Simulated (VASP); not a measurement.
# MgS (F-43m) in VASP: a series of runs

MgS is run at these levels: LDA; tasks: single point.

All numbers are computed with VASP 6.6.1; they aren't measurements. Logs are shortened: lines on timing, memory, paths and dates and some standing lists are left out, and cuts for length are marked.

## Step 1: The cell of the first run

Symmetry: F-43m, No. 216, cubic system. Conventional cell: a = 5.594 Å, b = 5.594 Å, c = 5.594 Å, α = 90.00°, β = 90.00°, γ = 90.00°. Within 3.2 Å of Mg (site symmetry -43m) lie 4 S at 2.42 Å. Within 3.2 Å of S (site symmetry -43m) lie 4 Mg at 2.42 Å.

## Step 2: Single point, LDA

File INCAR:

```
SYSTEM = MgS
PREC = Accurate
ENCUT = 600
EDIFF = 1E-6
ISMEAR = 0
SIGMA = 0.02
LREAL = .False.
LASPH = .True.
NELM = 120
ALGO = Normal
ISIF = 2
LWAVE = .False.
LCHARG = .True.
GGA = CA
LELF = .True.
LVHAR = .True.
NBANDS = 16
GGA_COMPAT = .False.
```

File KPOINTS:

```
regular mesh
0
Gamma
  6 4 6
  0 0 0
```

File POSCAR:

```
MgS
1.0
    3.9554810903      0.0000000000      0.0000000000
    0.0000000000      5.5938950227      0.0000000000
    0.0000000000      0.0000000000      3.9554810903
Mg S
2 2
Direct
    0.0000000000      0.0000000000      0.0000000000
    0.5000000000      0.5000000000      0.5000000000
    0.5000000000      0.2500000000      0.0000000000
    0.0000000000      0.7500000000      0.5000000000
```

Potentials or basis: VASP PAW LDA potentials, release 64 (Mg, S).

The run is started by

```console
> cat potpaw_LDA.64/Mg/POTCAR potpaw_LDA.64/S/POTCAR > POTCAR
> mpirun -np 1 vasp_std > vasp.out
```

OUTCAR:

```text
SYSTEM = MgS
   PREC = Accurate
   ENCUT = 600
   EDIFF = 1E-6
   ISMEAR = 0
   LREAL = .False.
   LASPH = .True.
   NELM = 120
   ISIF = 2
   GGA = CA

 ion  position               nearest neighbor table
   1  0.000  0.000  0.000-   3 2.42   4 2.42   4 2.42   3 2.42
   2  0.500  0.500  0.500-   3 2.42   4 2.42   3 2.42   4 2.42
   3  0.500  0.250  0.000-   1 2.42   2 2.42   2 2.42   1 2.42
   4  0.000  0.750  0.500-   1 2.42   2 2.42   1 2.42   2 2.42

  LATTYP: Found a simple tetragonal cell.
 ALAT       =     3.9554810903
 C/A-ratio  =     1.4142135672

  Lattice vectors:

 A1 = (  -3.9554810903,   0.0000000000,   0.0000000000)
 A2 = (   0.0000000000,   0.0000000000,   3.9554810903)
 A3 = (   0.0000000000,   5.5938950227,   0.0000000000)

Analysis of symmetry for initial positions (statically):
=====================================================================
 Subroutine PRICEL returns following result:

  LATTYP: Found a face centered cubic cell.
 ALAT       =     5.5938950132

  Lattice vectors:

 A1 = (  -1.9777405451,   2.7969475113,   1.9777405451)
 A2 = (   0.0000000000,   0.0000000000,   3.9554810903)
 A3 = (   1.9777405451,   2.7969475113,   1.9777405451)

   2 primitive cells build up your supercell.

 Routine SETGRP: Setting up the symmetry group for a
 simple tetragonal supercell.

 Subroutine GETGRP returns: Found  8 space group operations
 (whereof  8 operations were pure point group operations)
 out of a pool of 16 trial point group operations.

The static configuration has the point symmetry D_2d.

Analysis of symmetry for dynamics (positions and initial velocities):
=====================================================================
 Subroutine PRICEL returns following result:

  LATTYP: Found a face centered cubic cell.
 ALAT       =     5.5938950132

  Lattice vectors:

 A1 = (  -1.9777405451,   2.7969475113,   1.9777405451)
 A2 = (   0.0000000000,   0.0000000000,   3.9554810903)
 A3 = (   1.9777405451,   2.7969475113,   1.9777405451)

   2 primitive cells build up your supercell.

 Routine SETGRP: Setting up the symmetry group for a
 simple tetragonal supercell.

 Subroutine GETGRP returns: Found  8 space group operations
 (whereof  8 operations were pure point group operations)
 out of a pool of 16 trial point group operations.

The dynamic configuration has the point symmetry D_2d.

 Subroutine INISYM returns: Found  8 space group operations
 (whereof  8 operations are pure point group operations),
 and found     2 'primitive' translations

----------------------------------------------------------------------------------------

                                     Primitive cell

  volume of cell :      43.7606

  direct lattice vectors                    reciprocal lattice vectors
    -1.977740545  2.796947511  1.977740545    -0.252813748  0.178766315  0.000000000
     0.000000000  0.000000000  3.955481090     0.000000000 -0.178766315  0.252813748
     1.977740545  2.796947511  1.977740545     0.252813748  0.178766315  0.000000000

  length of vectors
     3.955481097  3.955481090  3.955481097     0.309632341  0.309632341  0.309632341

  position of ions in fractional coordinates (direct lattice)
     0.000000000  0.000000000  0.000000000
     0.750000000  0.750000000  0.750000000

  ion indices of the primitive-cell ions
   primitive index   ion index
                 1           1
                 2           3

----------------------------------------------------------------------------------------

 KPOINTS: regular mesh

Automatic generation of k-mesh.
 Grid dimensions read from file:
 generate k-points for:    6    4    6

 Generating k-lattice:

  Cartesian coordinates                     Fractional coordinates (reciprocal lattice)
     0.042135625  0.000000000  0.000000000     0.166666667  0.000000000  0.000000000
     0.000000000  0.044691579  0.000000000     0.000000000  0.250000000  0.000000000
     0.000000000  0.000000000  0.042135625     0.000000000  0.000000000  0.166666667

  Length of vectors
     0.042135625  0.044691579  0.042135625

  Shift w.r.t. Gamma in fractional coordinates (k-lattice)
     0.000000000  0.000000000  0.000000000

 Subroutine IBZKPT returns following result:
 ===========================================

 Found     30 irreducible k-points:

 Following reciprocal coordinates:
            Coordinates               Weight
  0.000000  0.000000  0.000000      1.000000
  0.166667  0.000000  0.000000      4.000000
  0.333333  0.000000  0.000000      4.000000
  0.500000  0.000000  0.000000      2.000000
  0.000000  0.250000  0.000000      2.000000
  0.166667  0.250000  0.000000      8.000000
[... 16 lines left out ...]
  0.500000  0.000000  0.333333      4.000000
  0.333333  0.250000  0.333333      8.000000
 [... further k-points ...]
   k-points           NKPTS =     30   k-points in BZ     NKDIM =     30   number of bands    NBANDS=     16
   number of dos      NEDOS =    301   number of ions     NIONS =      4
   total plane-waves  NPLWV =  49152
   dimension x,y,z NGX =    32 NGY =   48 NGZ =   32
   dimension x,y,z NGXF=    64 NGYF=   96 NGZF=   64
   ions per type =               2   2
   NGX,Y,Z   is equivalent  to a cutoff of  13.45, 14.27, 13.45 a.u.
   NGXF,Y,Z  is equivalent  to a cutoff of  26.90, 28.53, 26.90 a.u.
 SYSTEM =  MgS
   PREC   = accura    normal or accurate (medium, high low for compatibility)
   ISTART =      0    job   : 0-new  1-cont  2-samecut
   ICHARG =      2    charge: 1-file 2-atom 10-const
   ISPIN  =      1    spin polarized calculation?
   LNONCOLLINEAR =      F non collinear calculations
   LSORBIT =      F    spin-orbit coupling
   LASPH  =      T    aspherical Exc in radial PAW
   ENCUT  =  600.0 eV  44.10 Ry    6.64 a.u.   7.90 11.17  7.90*2*pi/ulx,y,z
   NELM   =    120;   NELMIN=  2; NELMDL= -5     # of ELM steps
   EDIFF  = 0.1E-05   stopping-criterion for ELM
   LREAL  =      F    real-space projection
   EDIFFG = 0.1E-04   stopping-criterion for IOM
   NSW    =      0    number of steps for IOM
   IBRION =     -1    ionic relax: 0-MD 1-quasi-New 2-CG
   NFREE  =      0    steps in history (QN), initial steepest desc. (CG)
   ISIF   =      2    stress and relaxation
   ISYM   =      2    0-nonsym 1-usesym 2-fastsym
   POTIM  = 0.5000    time-step for ionic-motion
   TEBEG  =    0.0;   TEEND  =   0.0 temperature during run
   PSTRESS=    0.0 pullay stress
   NELECT =      16.0000    total number of electrons
   NUPDOWN=      -1.0000    fix difference up-down
   EMIN   =  10.00;   EMAX   =-10.00  energy-range for DOS
   EFERMI =   0.00;   METHOD = LEGACY
   ISMEAR =     0;   SIGMA  =   0.02  broadening in eV -4-tet -1-fermi 0-gaus
   EFERMI_NEDOS =   21; number of points for ismear=-14 and -15
   IALGO  =     38    algorithm
   IMIX   =      4    mixing-type and parameters
     AMIX     =   0.40;   BMIX     =  1.00
     AMIX_MAG =   1.60;   BMIX_MAG =  1.00
  volume/ion in A,a.u.               =      21.88       147.66
  Fermi-wavevector in a.u.,A,eV,Ry     =   0.929131  1.755804 11.745710  0.863285
  Thomas-Fermi vector in A             =   2.055382
   LORBIT       =      0    0 simple, 1 ext, 2 COOP (PROOUT), +10 PAW based schemes
   GGA     = CA    functional components
   LHFCALC =     F    Hartree Fock is set to
   AEXX    =    0.0000 exact exchange contribution
   IVDW    =     0    specifies the selected vdW correction
   LEPSILON=     F    determine dielectric tensor
   LRPA    =     F    only Hartree local field effects (RPA)
 non-spin polarized calculation
 Gauss-broadening in eV      SIGMA  =   0.02
  energy-cutoff  :      600.00
  volume of cell :       87.52
 maximum number of plane-waves:      2954
 NGX is ok and might be reduce to    32

 number of electron      16.0000004 magnetization

 Free energy of the ion-electron system (eV)
  ---------------------------------------------------
  ext. energy  EPLUGINS =         0.00000000
  ---------------------------------------------------
  free energy    TOTEN  =       -18.78735751 eV

  energy without entropy =      -18.78735751  energy(sigma->0) =      -18.78735751

 E-fermi :   1.2601     XC(G=0):  -8.8998

 val. band max:        1.1270193125   @ k =   0.0000   0.0000   0.0000
 cond. band min:       4.5035397149   @ k =   0.0000   0.0000   0.0000
 fundamental gap:      3.3765204023
 Fermi energy:         1.2601079464

 k-point     1 :       0.0000    0.0000    0.0000
  band No.  band energies     occupation
      1     -10.2344      2.00000
      2      -9.2303      2.00000
      3      -1.8620      2.00000
      4       0.0253      2.00000
      5       0.0253      2.00000
      6       1.1270      2.00000
[... 8 lines left out ...]
     15      11.9431      0.00000
     16      11.9431      0.00000

 k-point     2 :       0.1667    0.0000    0.0000
  band No.  band energies     occupation
      1     -10.1210      2.00000
      2      -9.2302      2.00000
      3      -1.6928      2.00000
      4      -0.5106      2.00000
      5       0.1337      2.00000
      6       0.3477      2.00000
[... 8 lines left out ...]
     15      11.0200      0.00000
     16      11.4372      0.00000

 k-point     3 :       0.3333    0.0000    0.0000
  band No.  band energies     occupation
      1      -9.8292      2.00000
      2      -9.2875      2.00000
      3      -1.4263      2.00000
      4      -1.0147      2.00000
      5      -0.8020      2.00000
      6       0.3855      2.00000
[... 8 lines left out ...]
     15      10.0674      0.00000
     16      10.3114      0.00000
[... 362 lines left out ...]
 k-point    23 :       0.5000    0.0000    0.3333
  band No.  band energies     occupation
      1      -9.3012      2.00000
      2      -9.3012      2.00000
      3      -1.6743      2.00000
      4      -1.6743      2.00000
      5      -0.0835      2.00000
      6      -0.0835      2.00000
[... 8 lines left out ...]
     15      12.2962      0.00000
     16      12.2962      0.00000

 k-point    24 :       0.3333    0.2500    0.3333
  band No.  band energies     occupation
      1      -9.4676      2.00000
      2      -9.2598      2.00000
      3      -1.4252      2.00000
      4      -1.4245      2.00000
      5      -1.0103      2.00000
      6      -0.0743      2.00000
[... 8 lines left out ...]
     15      10.7646      0.00000
     16      11.2217      0.00000

 [... further k-points ...]

------------------------ aborting loop because EDIFF is reached ----------------------------------------

  FORCE on cell =-STRESS in cart. coord.  units (eV):
  Direction    XX          YY          ZZ          XY          YZ          ZX
  --------------------------------------------------------------------------------------
  -------------------------------------------------------------------------------------
  Total       -0.1777052     -0.1827619     -0.1777052      0.0000000      0.0000000      0.0000000
  in kB       -3.2531024     -3.3456710     -3.2531024      0.0000000      0.0000000      0.0000000
  external PRESSURE =      -3.2839586 kB  Pullay stress =       0.0000000 kB

 VOLUME and BASIS-vectors are now :
 -----------------------------------------------------------------------------
  energy-cutoff  :      600.00
  volume of cell :       87.52
      direct lattice vectors                 reciprocal lattice vectors
     3.955481090  0.000000000  0.000000000     0.252813748  0.000000000  0.000000000
     0.000000000  5.593895023  0.000000000     0.000000000  0.178766315  0.000000000
     0.000000000  0.000000000  3.955481090     0.000000000  0.000000000  0.252813748

 POSITION                                       TOTAL-FORCE (eV/Angst)
 -----------------------------------------------------------------------------------
      0.00000      0.00000      0.00000        -0.000000      0.000000     -0.000000
      1.97774      2.79695      1.97774         0.000000      0.000000     -0.000000
      1.97774      1.39847      0.00000        -0.000000     -0.000000     -0.000000
      0.00000      4.19542      1.97774        -0.000000     -0.000000      0.000000
 -----------------------------------------------------------------------------------
    total drift:                                0.000000      0.000000      0.000000

  FREE ENERGIE OF THE ION-ELECTRON SYSTEM (eV)
  ---------------------------------------------------
  free  energy   TOTEN  =       -18.7873575061 eV

  energy  without entropy=      -18.7873575061  energy(sigma->0) =      -18.78735751
```

Run time: 19 s. Hardware: 1 thread of Intel Xeon (Emerald Rapids), shared host; peak memory 0.2 GiB.

What came out:

```
Free energy            : -18.7874 eV
Pressure               : -0.3 GPa
Band gap on the k mesh : 3.38 eV
```

A k mesh can miss the band edges.

## Step 3: Single point, LDA

File INCAR:

```
SYSTEM = MgS
  PREC = Accurate
  ENCUT = 600
  EDIFF = 1E-6
  ISMEAR = 0
  SIGMA = 0.1
  LREAL = .FALSE.
  LASPH = .TRUE.
  NELM = 120
  ALGO = Normal
  ISIF = 2
  LWAVE = .FALSE.
  LCHARG = .TRUE.
  LELF = .TRUE.
  LVHAR = .TRUE.
  NBANDS = 16
  GGA_COMPAT = .FALSE.
```

File KPOINTS:

```
Automatic mesh
0
G
  4 4 4
  0 0 0
```

File POSCAR:

```
MgS
1.0
    3.9554810586      0.0000000000      0.0000000000
    0.0000000000      5.5938950227      0.0000000000
    0.0000000000      0.0000000000      3.9554811220
Mg S
2 2
Direct
    0.0000000000      0.0000000000      0.0000000000
    0.5000000000      0.5000000000      0.4999970000
    0.5000000000      0.2500000000      0.0000000000
    0.0000000000      0.7500000000      0.4999970000
```

Potentials or basis: VASP PAW LDA potentials, release 64 (Mg, S).

The run is started by

```console
> cat potpaw_LDA.64/Mg/POTCAR potpaw_LDA.64/S/POTCAR > POTCAR
> mpirun -np 1 vasp_std > vasp.out
```

It took 16 s on 1 thread of Intel Xeon (Emerald Rapids), shared host; peak memory 0.19 GiB.

The run converged. Its results:

```
Free energy            : -18.7759 eV
Pressure               : -0.3 GPa
Band gap on the k mesh : 3.37 eV
```

Levels at points of the mesh, in eV from the valence-band top:
```csv
k point,band 4,band 5,band 6,band 7,band 8,band 9,band 10,band 11,band 12,band 13
"(0.00, 0.00, 0.00)",-1.10,-1.10,0.00,0.00,0.00,3.37,3.62,5.47,7.86,7.86
"(0.50, 0.00, 0.00)",-2.58,-1.50,-1.50,-0.37,-0.37,6.24,6.24,6.78,6.78,7.93
"(0.00, 0.50, 0.00)",-1.85,-0.61,-0.61,-0.61,-0.61,5.04,5.04,6.40,6.40,8.34
"(0.50, 0.50, 0.00)",-3.34,-0.35,-0.35,-0.35,-0.35,5.00,5.00,7.51,7.51,7.51
"(0.50, 0.00, 0.50)",-2.99,-1.10,-1.10,-1.10,-1.10,3.62,3.62,5.47,5.47,11.24
"(0.50, 0.50, 0.50)",-2.43,-1.98,-1.98,-1.44,-1.44,5.36,5.36,7.97,7.97,8.05
```

A k mesh can miss the band edges.
